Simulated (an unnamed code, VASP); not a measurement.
GaN in VASP and in the unnamed code

File INCAR:

```
SYSTEM = GaN
ALGO = Normal
EDIFF = 1E-6
ENCUT = 520
ISIF = 2
ISMEAR = 0
LASPH = .True.
LCHARG = .False.
LREAL = .False.
LWAVE = .False.
NBANDS = 46
NELM = 100
PREC = Accurate
SIGMA = 0.05
```

The input KPOINTS:

```
k-points
0
Gamma
  8 6 6
  0 0 0
```

POSCAR

```
GaN
1.0
   -3.1515767111      0.0000000000      0.0000000000
    0.0000000000      0.0000000000     -5.1382481593
    0.0000000000     -5.4586909876      0.0000000000
Ga N
4 4
Direct
    0.5000000000      0.0010221384      0.1692767323
    0.0000000000     -0.0010427971      0.6640578390
    0.0000000000      0.4989572029      0.3359421610
    0.5000000000      0.5010221384      0.8307232677
    0.5000000000      0.6273616925      0.1670479967
    0.0000000000      0.6283199236      0.6662929497
    0.0000000000      0.1283199236      0.3337070503
    0.5000000000      0.1273616925      0.8329520033
```

Input for the unnamed code:

```yaml
crystal:
  lattice:
    - [-3.1515767111, 0.0, 0.0]
    - [0.0, 0.0, -5.1382481593]
    - [0.0, -5.4586909876, 0.0]
  atoms:
    - { symbol: Ga, position: [0.5, 0.0010221384, 0.1692767323] }
    - { symbol: Ga, position: [0.0, -0.0010427971, 0.664057839] }
    - { symbol: Ga, position: [0.0, 0.4989572029, 0.335942161] }
    - { symbol: Ga, position: [0.5, 0.5010221384, 0.8307232677] }
    - { symbol: "N", position: [0.5, 0.6273616925, 0.1670479967] }
    - { symbol: "N", position: [0.0, 0.6283199236, 0.6662929497] }
    - { symbol: "N", position: [0.0, 0.1283199236, 0.3337070503] }
    - { symbol: "N", position: [0.5, 0.1273616925, 0.8329520033] }
basis:
  ecutwfc: 520.0
kpoints:
  mp_grid: { grid: [8, 6, 6] }
hamiltonian:
  xc: lda
  pseudopotentials: { kind: paw, paw: { folder: soft_1 } }
scf:
  occupations: { method: gaussian, width: 0.05 }
output:
  forces: true
  stress: true
  eigenvalues: true
```

Change from the starting cell: mode 11 frozen in at -0.015 Å and mode 13 at -0.018 Å (largest displacements).

Alike in both runs: task single point; functional LDA; k mesh 8 × 6 × 6; occupations gaussian, width 0.05 eV; no spin polarisation.

|  | VASP | unnamed code |
| --- | --- | --- |
| version | VASP 6.6.1 | unnamed code |
| potentials or method | VASP PAW LDA potentials, release 64 (Ga_d, N), cutoff 520 eV | scalar-relativistic, plane waves, PAW |
| valence electrons in the cell | 72 | 72 |

|  | VASP | unnamed code | unnamed code less VASP |
| --- | --- | --- | --- |
| gap on the k mesh at the Fermi level (eV) | 2.11 | 2.10 | -0.010 |
| least direct gap on the mesh (eV) | 2.11 | 2.10 | -0.010 |
| pressure (GPa) | 1.2 | 0.1 | -1.10 |
| traceless stress, the component that is largest in VASP (GPa) | 1.86 | 1.80 | -0.060 |
| rms of the force components (eV/Å) | 0.233 | 0.229 | -0.0032 |

LDA's correlation is that of Perdew and Zunger in VASP and of Perdew and Wang (1992) in the unnamed code. Atom by atom the forces differ by 0.003 eV/Å (rms over components).

Run times:

|  | VASP | unnamed code |
| --- | --- | --- |
| wall time | not given | 13 s |
| run on | 1 core | 4 threads |
| processor | AMD EPYC 9R45 (Zen 5) | Arm Neoverse V1 |
| launch command | `mpirun -np 1 vasp_std > vasp.out` | `dft run input.yaml --threads 4 --pin off --max-ram 8192MiB --backend cpu --events-out ev --progress --plain --runs-dir out` |

Each time is that of a single run on a shared host, so it is rough. A run may also have computed things that aren't shown. The unnamed code was a development build. These times show the scale of the cost.
